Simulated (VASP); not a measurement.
Pt, 2 atoms in the cell. It takes space group P2_1/m (No. 11, monoclinic). Conventional cell: a = 2.694 Å, b = 4.707 Å, c = 2.725 Å, α = 90.00°, β = 118.85°, γ = 90.00°. Within 3.6 Å of Pt (site symmetry m) lie 12 Pt at 2.69 to 2.84 Å.  This cell differs from its parent crystal: engineering shear strain xy -0.0267, normal strain along z +0.0000.

```yaml
Program: VASP 6.6.1
Task: single point
Functional: PBEsol
Potentials_or_basis: VASP PAW PBE potentials, release 64 (Pt)
Cutoff: 520 eV
k_mesh: 18 × 18 × 10
Occupations: gaussian, width 0.15 eV
Spin: no spin polarisation
Dipole_correction: no
Further_INCAR_settings: ALGO = Fast; EDIFF = 1e-06; NBANDS = 17
```

Potentials or basis: VASP PAW PBE potentials, release 64 (Pt).

Run with:

```console
$ cat potpaw_PBE.64/Pt/POTCAR > POTCAR
$ mpirun -np 1 vasp_std > vasp.out
```

Hardware: 1 thread of Intel(R) Xeon(R) 6975P-C (Granite Rapids), on a shared host.

Estimate the wall time of this run.

It took 3.1 min on 1 thread of Intel(R) Xeon(R) 6975P-C (Granite Rapids) (shared host), peak memory 0.49 GiB. Counts: scf iterations 13, k points 984.
